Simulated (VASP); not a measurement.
# Co3Sn2 (P-6m2) in VASP: notebook, part 2 of 3

VASP 6.6.1. Earlier steps stand in the parts before.

### 3 Relaxation of cell and atoms, PBEsol, collinear spin, ferromagnetic start

This run uses another cell than the first one, of 15.65 Å³/atom.

INCAR reads:

```
PREC = Accurate
ENCUT = 600
EDIFF = 1E-6
ISMEAR = 0
SIGMA = 0.1
LREAL = False
LASPH = True
NELM = 150
ALGO = Fast
ISIF = 3
LWAVE = False
LCHARG = False
ISPIN = 2
MAGMOM = 1.25 1.25 0.55 0 0
LORBIT = 11
LMAXMIX = 4
GGA = PS
IBRION = 2
NSW = 80
EDIFFG = -0.01
```

KPOINTS reads:

```
regular mesh
0
Gamma
  3 3 2
```

POSCAR reads:

```
Co3Sn2
1.0
    4.2229921449      0.0000000000      0.0000000000
   -2.1114960725      3.6572184775      0.0000000000
    0.0000000000      0.0000000000      5.0668540000
Co Sn
3 2
Direct
    0.0000000000      0.0000000000      0.7463570000
    0.0000000000      0.0000000000      0.2536430000
    0.6666666667      0.3333333333      0.0000000000
    0.6666666667      0.3333333333      0.5000000000
    0.3333333333      0.6666666667      0.0000000000
```

Potentials or basis: VASP PAW PBE potentials, release 64 (Co, Sn_d).

Command:

```console
cat potpaw_PBE.64/Co/POTCAR potpaw_PBE.64/Sn_d/POTCAR > POTCAR
mpirun -np 1 vasp_std > vasp.out
```

OUTCAR:

```text
PREC = Accurate
   ENCUT = 600
   EDIFF = 1E-6
   ISMEAR = 0
   LREAL = False
   LASPH = True
   NELM = 150
   ISIF = 3
   ISPIN = 2
   LORBIT = 11
   GGA = PS
   IBRION = 2
   NSW = 80
   EDIFFG = -0.01

 ion  position               nearest neighbor table
   1  0.000  0.000  0.746-   2 2.50   2 2.57   4 2.74   4 2.74   4 2.74   5 2.76   3 2.76   3 2.76
                             5 2.76   5 2.76   3 2.76
   2  0.000  0.000  0.254-   1 2.50   1 2.57   4 2.74   4 2.74   4 2.74   3 2.76   5 2.76   3 2.76
                             5 2.76   5 2.76   3 2.76
   3  0.667  0.333  0.000-   5 2.44   5 2.44   5 2.44   4 2.53   4 2.53   1 2.76   2 2.76   1 2.76
                             2 2.76   1 2.76   2 2.76
   4  0.667  0.333  0.500-   3 2.53   3 2.53   1 2.74   2 2.74   1 2.74   2 2.74   1 2.74   2 2.74
                             5 3.52   5 3.52   5 3.52   5 3.52   5 3.52   5 3.52
   5  0.333  0.667  0.000-   3 2.44   3 2.44   3 2.44   1 2.76   2 2.76   2 2.76   1 2.76   2 2.76
                             1 2.76   4 3.52   4 3.52   4 3.52   4 3.52   4 3.52   4 3.52

  LATTYP: Found a hexagonal cell.
 ALAT       =     4.2229921449
 C/A-ratio  =     1.1998255801

  Lattice vectors:

 A1 = (   4.2229921449,   0.0000000000,   0.0000000000)
 A2 = (  -2.1114960725,   3.6572184775,   0.0000000000)
 A3 = (   0.0000000000,   0.0000000000,   5.0668540000)

Analysis of symmetry for initial positions (statically):
=====================================================================
 Subroutine PRICEL returns:
 Original cell was already a primitive cell.

 Routine SETGRP: Setting up the symmetry group for a
 hexagonal supercell.

 Subroutine GETGRP returns: Found 12 space group operations
 (whereof 12 operations were pure point group operations)
 out of a pool of 24 trial point group operations.

The static configuration has the point symmetry D_3h.

Analysis of symmetry for dynamics (positions and initial velocities):
=====================================================================
 Subroutine PRICEL returns:
 Original cell was already a primitive cell.

 Routine SETGRP: Setting up the symmetry group for a
 hexagonal supercell.

 Subroutine GETGRP returns: Found 12 space group operations
 (whereof 12 operations were pure point group operations)
 out of a pool of 24 trial point group operations.

[... 129 lines left out ...]
   IVDW    =     0    specifies the selected vdW correction
   LEPSILON=     F    determine dielectric tensor
   LRPA    =     F    only Hartree local field effects (RPA)
 conjugate gradient relaxation of ions
 spin polarized calculation
 RMM-DIIS sequential band-by-band and
 Gauss-broadening in eV      SIGMA  =   0.10
  energy-cutoff  :      600.00
  volume of cell :       78.25
 maximum number of plane-waves:      2636
 NGX is ok and might be reduce to    36

--------------------------------------- Ionic step        1  -------------------------------------------

 number of electron      55.0000008 magnetization       3.7406540

 Free energy of the ion-electron system (eV)
  ---------------------------------------------------
  ext. energy  EPLUGINS =         0.00000000
  ---------------------------------------------------
  free energy    TOTEN  =       -31.57455260 eV

  energy without entropy =      -31.54535493  energy(sigma->0) =      -31.55995376

 E-fermi :   9.6650     XC(G=0): -12.2164

 val. band max:        9.6480786566   @ k =   0.3333   0.3333   0.5000
 cond. band min:       9.6798719878   @ k =   0.0000   0.0000   0.0000
 fundamental gap:      0.0317933313
 Fermi energy:         9.6649968291

 spin component 1

 k-point     1 :       0.0000    0.0000    0.0000
  band No.  band energies     occupation
      1     -11.3894      1.00000
      2     -11.3378      1.00000
      3     -11.3378      1.00000
      4     -11.2810      1.00000
      5     -11.2810      1.00000
      6     -11.1258      1.00000
[... 759 lines left out ...]
--------------------------------------- Ionic step        9  -------------------------------------------

 number of electron      54.9999987 magnetization       3.6851181

 Free energy of the ion-electron system (eV)
  ---------------------------------------------------
  ext. energy  EPLUGINS =         0.00000000
  ---------------------------------------------------
  free energy    TOTEN  =       -31.60987318 eV

  energy without entropy =      -31.58346435  energy(sigma->0) =      -31.59666877

 E-fermi :  10.0782     XC(G=0): -12.3848

 val. band max:       10.0746823916   @ k =   0.0000   0.0000   0.0000
 cond. band min:      10.1257286825   @ k =   0.0000   0.0000   0.0000
 fundamental gap:      0.0510462908
 Fermi energy:        10.0781953913

 spin component 1

 k-point     1 :       0.0000    0.0000    0.0000
  band No.  band energies     occupation
      1     -10.9658      1.00000
      2     -10.9149      1.00000
      3     -10.9149      1.00000
      4     -10.8644      1.00000
      5     -10.8644      1.00000
      6     -10.7064      1.00000
[... 480 lines left out ...]
  FREE ENERGIE OF THE ION-ELECTRON SYSTEM (eV)
  ---------------------------------------------------
  free  energy   TOTEN  =       -31.6098731756 eV

  energy  without entropy=      -31.5834643546  energy(sigma->0) =      -31.59666877

 reached required accuracy - stopping structural energy minimisation

 total charge

# of ion       s       p       d       tot
------------------------------------------
    1        0.401   0.441   7.321   8.164
    2        0.401   0.441   7.321   8.164
    3        0.436   0.550   7.517   8.503
    4        1.101   1.268  10.066  12.435
    5        1.132   1.336  10.106  12.573
--------------------------------------------------
tot          3.471   4.036  42.332  49.839

 magnetization (x)

# of ion       s       p       d       tot
------------------------------------------
    1        0.008   0.009   1.390   1.407
    2        0.008   0.009   1.390   1.407
    3        0.005   0.006   0.902   0.912
    4       -0.001  -0.009  -0.007  -0.017
    5       -0.002  -0.041   0.002  -0.042
--------------------------------------------------
tot          0.018  -0.026   3.677   3.669
```

CONTCAR:

```text
Co3Sn2
   1.00000000000000
     4.1718669267459507    0.0000000000006978    0.0000000000000000
    -2.0859334634217652    3.6129427398029721   -0.0000000000000000
     0.0000000000000000    0.0000000000000000    5.0325527326043744
  Co              Sn
     3     2
Direct
     0.0000000000000000    0.0000000000000000    0.7461608706365298
     0.0000000000000000    1.0000000000000000    0.2538391293634703
     0.6666666667000030    0.3333333332999970    0.0000000000000000
     0.6666666667000030    0.3333333332999970    0.5000000000000000
     0.3333333332999970    0.6666666667000030    0.0000000000000000

  0.00000000E+00  0.00000000E+00  0.00000000E+00
  0.00000000E+00  0.00000000E+00  0.00000000E+00
  0.00000000E+00  0.00000000E+00  0.00000000E+00
  0.00000000E+00  0.00000000E+00  0.00000000E+00
  0.00000000E+00  0.00000000E+00  0.00000000E+00
```

Run time: 5.8 min. Hardware: 1 thread of Intel Xeon Platinum 8259CL at 2.50GHz (Skylake/Cascade Lake), shared host; peak memory 0.27 GiB.

Results:

```yaml
Free_energy: -31.6099 eV
Relaxed_volume: 15.17 Å³/atom
Relaxed_cell: a = 4.172 Å, b = 4.172 Å, c = 5.033 Å, α = 90.00°, β = 90.00°, γ = 120.00°
Space_group_after_relaxing_to_0.1_Å: P-6m2 (No. 187)
Energy_gained_by_relaxing: 7.1 meV/atom
Ionic_steps: 9
Pressure_after_relaxing: 0.0 GPa
Net_moment: 3.69 μB per cell
Site_moments: Co +1.41, +0.91 (each value once); Sn -0.02, -0.04 μB
Valence_electrons_inside_the_program's_atomic_spheres: Co 8.16, 8.50 (each value once); Sn 12.44, 12.57
```

Forces on the atoms (eV/Å):
```
Co   0.000  0.000 -0.003
Co   0.000  0.000  0.003
Co   0.000  0.000  0.000
Sn   0.000  0.000  0.000
Sn   0.000  0.000  0.000
```

The path:
| step | energy change (eV) | largest force (eV/Å) | pressure (GPa) | volume (Å³) |
| --- | --- | --- | --- | --- |
| 1 | 0.0000 | 0.0150 | -4.42 | 78.25 |
| 2 | 0.0027 | 0.0115 | 5.26 | 73.47 |
| 3 | -0.0351 | 0.0096 | 0.02 | 75.84 |
| 4 | -0.0351 | 0.0096 | 0.22 | 75.80 |
| 5 | -0.0352 | 0.0056 | -0.28 | 76.00 |
| 6 | -0.0353 | 0.0085 | -0.06 | 75.91 |
| 7 | -0.0353 | 0.0072 | -0.23 | 75.93 |
| 8 | -0.0353 | 0.0079 | -0.11 | 75.92 |
| 9 | -0.0353 | 0.0027 | -0.01 | 75.85 |

Final structure:
```xyz
5
Lattice="4.1719 0.0000 0.0000 -2.0859 3.6129 0.0000 0.0000 0.0000 5.0326" Properties=species:S:1:pos:R:3 pbc="T T T"
Co    0.0000    0.0000    3.7551
Co   -2.0859    3.6129    1.2775
Co    2.0859    1.2043    0.0000
Sn    2.0859    1.2043    2.5163
Sn    0.0000    2.4086    0.0000
```

Caveat: the k points lie up to 0.62 Å⁻¹ apart in the final cell; the PAW data sets were made with another functional, which shifts forces and pressure a little; spin-orbit coupling is left out, which moves the levels of the heavy elements.

### 4 Single point, PBEsol, collinear spin, ferromagnetic start

This run uses another cell than the first one, of 15.01 Å³/atom.

INCAR reads:

```
SYSTEM = Co3Sn2
ALGO = Normal ; EDIFF = 1E-6
ENCUT = 520 ; GGA = PS
ISIF = 2 ; ISMEAR = 0
ISPIN = 2 ; LASPH = .True.
LCHARG = .False. ; LMAXMIX = 4
LORBIT = 11 ; LREAL = .False.
LWAVE = .False. ; MAGMOM = 1.25 1.25 0.55 0 0
NBANDS = 40 ; NELM = 150
PREC = Accurate ; SIGMA = 0.1
```

KPOINTS reads:

```
k-points
0
Gamma
  6 6 4
  0 0 0
```

POSCAR reads:

```
Co3Sn2
1.0
    4.1634715550      0.0000000000      0.0000000000
   -2.0817357775      3.6056721345      0.0000000000
    0.0000000000      0.0000000000      4.9978868033
Co Sn
3 2
Direct
    0.0000000000      0.0000000000      0.7459027299
    0.0000000000      0.0000000000      0.2540972701
    0.6666666667      0.3333333333      0.0000000000
    0.6666666667      0.3333333333      0.5000000000
    0.3333333333      0.6666666667      0.0000000000
```

Command:

```console
cat potpaw_PBE.64/Co/POTCAR potpaw_PBE.64/Sn_d/POTCAR > POTCAR
mpirun -np 1 vasp_std > vasp.out
```

It took 2 min on 1 thread of Intel Xeon Platinum 8259CL at 2.50GHz (Skylake/Cascade Lake), shared host; peak memory 0.28 GiB.

It converged, with:

```
Free energy                                           : -31.6709 eV
Pressure                                              : -0.2 GPa
Largest force                                         : 0.013 eV/Å
Net moment                                            : 2.42 μB per cell
Site moments                                          : Co +1.03, +0.50 (each value once); Sn -0.05 μB
Valence electrons inside the program's atomic spheres : Co 8.20, 8.54 (each value once); Sn 12.44, 12.58
```

Forces in eV/Å, atoms in the order of the input:
```
Co   0.000  0.000 -0.013
Co   0.000  0.000  0.013
Co   0.000  0.000  0.000
Sn   0.000  0.000  0.000
Sn   0.000  0.000  0.000
```

Stress tensor (GPa, compression positive):
```
-0.19  0.00  0.00
 0.00 -0.19  0.00
 0.00  0.00 -0.10
```

Levels at points of the mesh, in eV from the Fermi level:
Spin up:
| k point | band 27 | band 28 | band 29 | band 30 | band 31 | band 32 |
| --- | --- | --- | --- | --- | --- | --- |
| (0.00, 0.00, 0.00) | -0.41 | 0.59 | 2.27 | 2.27 | 3.45 | 3.70 |
| (0.50, 0.00, 0.00) | -0.93 | -0.84 | -0.66 | -0.17 | 1.49 | 2.64 |
| (0.00, 0.00, 0.50) | -0.78 | 2.14 | 3.38 | 3.61 | 3.61 | 3.93 |
| (0.50, 0.00, 0.50) | -0.92 | -0.67 | -0.47 | 0.71 | 1.97 | 2.71 |
Spin down:
| k point | band 25 | band 26 | band 27 | band 28 | band 29 | band 30 |
| --- | --- | --- | --- | --- | --- | --- |
| (0.00, 0.00, 0.00) | -0.08 | 0.50 | 0.50 | 1.42 | 2.52 | 2.52 |
| (0.50, 0.00, 0.00) | -0.30 | -0.26 | -0.15 | 0.24 | 0.42 | 0.55 |
| (0.00, 0.00, 0.50) | -0.02 | 0.00 | 0.00 | 2.17 | 3.49 | 3.86 |
| (0.50, 0.00, 0.50) | -0.39 | -0.29 | -0.12 | 0.22 | 0.26 | 1.41 |

Caveat: the PAW data sets were made with another functional, which shifts forces and pressure a little; spin-orbit coupling is left out, which moves the levels of the heavy elements.

(Continued in part 3 of 3.)
